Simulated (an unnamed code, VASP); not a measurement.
# One calculation of Ge5W, two programs

```
Ge W
1.0
     6.20735    0.00000    0.00000
     0.00000    6.20735    0.00000
     0.00000    0.00000    3.45222
Ge W
5 1
Direct
  0.00000 0.00000 0.00000
  0.31179 0.00000 0.50000
  0.68821 0.00000 0.50000
  0.00000 0.31179 0.50000
  0.00000 0.68821 0.50000
  0.50000 0.50000 0.50000
```

Alike in both runs: functional PBE; k mesh 4 × 4 × 4; occupations gaussian, width 0.1 eV; no spin polarisation.

The unnamed code relaxed the structure, and its values are those at the end. VASP's run is a single point on that final structure, the one shown.

|  | VASP | unnamed code |
| --- | --- | --- |
| version | VASP 6.6.1 | unnamed code |
| potentials or method | VASP PAW PBE potentials, release 64 (Ge_d, W_sv) | scalar-relativistic, plane waves, PAW |
| plane-wave cutoff (eV) | 520 | 420 |
| valence electrons in the cell | 84 | 84 |

```csv
,VASP,unnamed code,unnamed code less VASP
gap on the k mesh at the Fermi level (eV),none,none,-
pressure (GPa),0.0,0.0,-0.01
rms of the force components (eV/Å),0.006,0.001,-0.0049
```

A gap of «none» marks a metal or a gap that the smearing closes. The functional is the same, so the differences come from potentials, cutoffs and numerics.

The k mesh is coarse, so the values compare programs but aren't converged. Spin-orbit coupling is off throughout.

Run times:

- unnamed code: 202 s of wall time on 1 thread of an Intel Xeon at 2.7 GHz, started by `dft run input.yaml --threads 1 --pin off --max-ram 2560MiB --backend cpu --events-out ev --progress --plain --runs-dir out`.

Each time is that of a single run on a shared host, so it is rough. The unnamed code's time covers its whole relaxation, of 24 steps. The unnamed code was a development build.
